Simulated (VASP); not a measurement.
Crystal: GaAs2.

```
Ga As
1.0
     4.58171    0.00000    0.00000
    -2.29085    3.96788    0.00000
     0.00000    0.00000    4.33352
Ga As
1 2
Direct
  0.00000 0.00000 0.50000
  0.33333 0.66667 0.00000
  0.66667 0.33333 0.00000
```

The cell was generated, and may not be a known phase.

- Program: VASP 6.6.1
- Task: relaxation of cell and atoms
- Functional: PBE
- Potentials or basis: VASP PAW PBE potentials, release 64 (Ga_d, As)
- Cutoff: 500 eV
- k mesh: 5 × 5 × 5
- Occupations: gaussian, width 0.2 eV
- Spin: no spin polarisation

At the start: pressure -2.6 GPa; volume 26.26 Å³/atom.

Problem. Where does the relaxation end?

Solution. Over 22 steps the energy falls by 102.9 meV/atom and the volume is 19.95 Å³/atom (-24.0 %); space group P6/mmm (No. 191, to 0.1 Å) before and after.

The path:
```csv
step,energy change (eV),largest force (eV/Å),pressure (GPa),volume (Å³)
1,0.0000,0.0000,-2.63,78.78
2,-0.0436,0.0000,-0.23,73.98
3,-0.0437,0.0000,-0.10,73.74
4,-0.0597,0.0000,-0.09,72.62
5,-0.0982,0.0000,0.13,69.21
6,-0.1111,0.0000,1.42,62.18
7,-0.1359,0.0000,-1.56,64.53
8,-0.1359,0.0000,-1.60,64.56
9,-0.1485,0.0000,-2.14,64.68
10,-0.2166,0.0000,-3.49,64.93
11,-0.2139,0.0000,-4.16,64.78
12,-0.2428,0.0000,-4.03,64.98
13,-0.2511,0.0000,-3.86,64.66
14,-0.2561,0.0000,-3.62,64.29
15,-0.2580,0.0000,-3.13,63.53
16,-0.2681,0.0000,-2.75,63.10
17,-0.2915,0.0000,-1.54,61.79
18,-0.3052,0.0000,1.05,59.22
19,-0.3065,0.0000,0.40,59.84
20,-0.3065,0.0000,0.47,59.76
21,-0.3074,0.0000,0.42,59.79
22,-0.3086,0.0000,0.32,59.86
```

Final structure:
```yaml
crystal:
  lattice:
    - [4.81284, 0.00000, 0.00000]
    - [-2.40642, 4.16804, 0.00000]
    - [0.00000, 0.00000, 2.98419]
  atoms:
    - { symbol: Ga, position: [0.00000, 0.00000, 0.50000] }
    - { symbol: As, position: [0.33333, 0.66667, 0.00000] }
    - { symbol: As, position: [0.66667, 0.33333, 0.00000] }
```

Caveat: the volume moved by over 15 % at a fixed basis, so the end points are rough; an odd number of electrons without spin polarisation forces a metal; a magnetic or distorted state may lie lower.

The PBE cell relaxation behind this (3 atoms in its input) took 6.3 min of wall time on one MPI rank of Intel Xeon 8481C. The command was `mpirun -np 1 vasp_std > vasp.out`. The host was shared, so the time is rough.
